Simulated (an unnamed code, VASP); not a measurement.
**One calculation of W, two programs**

```
W
1.0
     7.72679    0.00000    0.00000
     1.28780    2.87961    0.00000
     0.00000    0.00000   20.23214
W
7
Direct
  0.00000 0.00000 0.39541
  0.30000 0.20000 0.43027
  0.60000 0.40000 0.46514
  0.90000 0.60000 0.50000
  0.20000 0.80000 0.53486
  0.50000 0.00000 0.56973
  0.80000 0.20000 0.60459
```

Alike in both runs: task single point; functional PBEsol; k mesh 9 × 9 × 1; no spin polarisation.

|  | VASP | unnamed code |
| --- | --- | --- |
| version | VASP 6.6.1 | unnamed code |
| potentials or method | VASP PAW PBE potentials, release 64 (W_sv) | plane-wave PAW, scalar-relativistic |
| plane-wave cutoff (eV) | 520 | 420 |
| occupations | methfessel-paxton of order 1, width 0.1 eV | cold, width 0.1 eV |
| valence electrons in the cell | 98 | 98 |

The unnamed code gave:

```
rms of the force components (eV/Å)         : 0.860
work function, face that differs most (eV) : 4.39
```

Q: Estimate VASP's values.

A: rms of the force components (eV/Å): 0.850; work function, face that differs most (eV): 4.39.

VASP's potentials were made for PBE, not for PBEsol, and the unnamed code warns of the same on its side. Atom by atom the forces differ by 0.013 eV/Å (rms over components).

Neither program's run includes spin-orbit coupling.

Cost of the runs:

|  | VASP | unnamed code |
| --- | --- | --- |
| wall time | not given | 28 s |
| run on | 1 core | 2 threads |
| processor | Intel Xeon 8259CL | Intel Xeon at 2.3 GHz |
| launch command | `mpirun -np 1 vasp_std > vasp.out` | `dft run input.yaml --threads 2 --pin off --max-ram 4096MiB --backend cpu --events-out ev --progress --plain --runs-dir out` |

Each time is that of a single run on a shared host, so it is rough. A run may also have computed things that aren't shown. The unnamed code was a development build. These times show the scale of the cost.
